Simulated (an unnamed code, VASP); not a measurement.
**AlCr2C: VASP beside the unnamed code**

```
Al Cr C
1.0
     4.39245    0.00000    0.00000
    -2.19623    3.80398    0.00000
     0.00000    0.00000    3.37200
Al Cr C
1 2 1
Direct
  0.33333 0.66667 0.50000
  0.00000 0.00000 0.00000
  0.66667 0.33333 0.00000
  0.00000 0.00000 0.50000
```

Alike in both runs: task single point; functional PBE; k mesh 6 × 6 × 6; occupations gaussian, width 0.1 eV; collinear spin.

|  | VASP | unnamed code |
| --- | --- | --- |
| version | VASP 6.6.1 | unnamed code |
| potentials or method | VASP PAW PBE potentials, release 64 (Al, Cr_pv, C) | scalar-relativistic, plane waves, PAW |
| plane-wave cutoff (eV) | 520 | 420 |
| valence electrons in the cell | 31 | 35 |

The unnamed code gave:

* gap on the k mesh at the Fermi level (eV): none
* pressure (GPa): 10.6
* traceless stress, the component that is largest in VASP (GPa): 42.67
* net moment per atom (μB): 0.51
* size of the moment on the site where the two differ most (μB): 3.11

Problem. What did VASP give for the same quantities?

Solution. gap on the k mesh at the Fermi level (eV): none; pressure (GPa): 1.3; traceless stress, the component that is largest in VASP (GPa): 50.40; net moment per atom (μB): 0.13; size of the moment on the site where the two differ most (μB): 0.03.

The net moments are unlike, so the other rows may belong to different states. Site moments also hang on the region over which each program counts them. A gap of «none» marks a metal or a gap that the smearing closes. VASP's potentials hold 31 valence electrons a cell and the unnamed code's 35, so a difference there can come from the potentials and not from the codes. The unnamed code's warnings: seeded moment not kept.

How long it took:

- unnamed code: 26 s of wall time on 1 thread of an Intel Xeon at 2.5 GHz (Skylake/Cascade Lake), started by `dft run input.yaml --threads 1 --pin off --max-ram 2560MiB --backend cpu --events-out ev --progress --plain --runs-dir out`.

Each time is that of a single run on a shared host, so it is rough. A time includes anything else that the run computed. The unnamed code was a development build. These times show the scale of the cost.
